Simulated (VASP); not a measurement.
TlAuS, 6 atoms in the cell. It takes space group P4/nmm (No. 129, tetragonal). Conventional cell: a = 4.990 Å, b = 4.990 Å, c = 5.791 Å, α = 90.00°, β = 90.00°, γ = 90.00°. Within 3.8 Å of Tl (site symmetry 4mm) lie 2 Au at 2.86 to 2.93 Å and 4 S at 3.54 Å and 4 Tl at 3.61 Å. Within 3.3 Å of Au (site symmetry 4mm) lie 4 S at 2.52 Å and 2 Tl at 2.86 to 2.93 Å. Within 3.3 Å of S (site symmetry -4m2) lie 4 Au at 2.52 Å. 

* Program: VASP 6.6.1
* Task: single point
* Functional: PBEsol
* Potentials or basis: VASP PAW PBE potentials, release 64 (Tl_d, Au, S)
* Cutoff: 520 eV
* k mesh: 6 × 6 × 4
* Occupations: fermi-dirac, width 0.03 eV
* Spin: no spin polarisation
* Dipole correction: no
* Further INCAR settings: ALGO = Normal; EDIFF = 1e-06; NBANDS = 39

Potentials or basis: VASP PAW PBE potentials, release 64 (Tl_d, Au, S).

Run with:

```sh
$ cat potpaw_PBE.64/Tl_d/POTCAR potpaw_PBE.64/Au/POTCAR potpaw_PBE.64/S/POTCAR > POTCAR
$ mpirun -np 1 vasp_std > vasp.out
```

Hardware: 1 thread of Intel(R) Xeon(R) Processor (Emerald Rapids), with other jobs on the host.

Q: Estimate the wall time of this run.

A: It took 120 s on 1 thread of Intel(R) Xeon(R) Processor (Emerald Rapids), on a shared host, peak memory 0.36 GiB. Counts: scf iterations 13, k points 30.
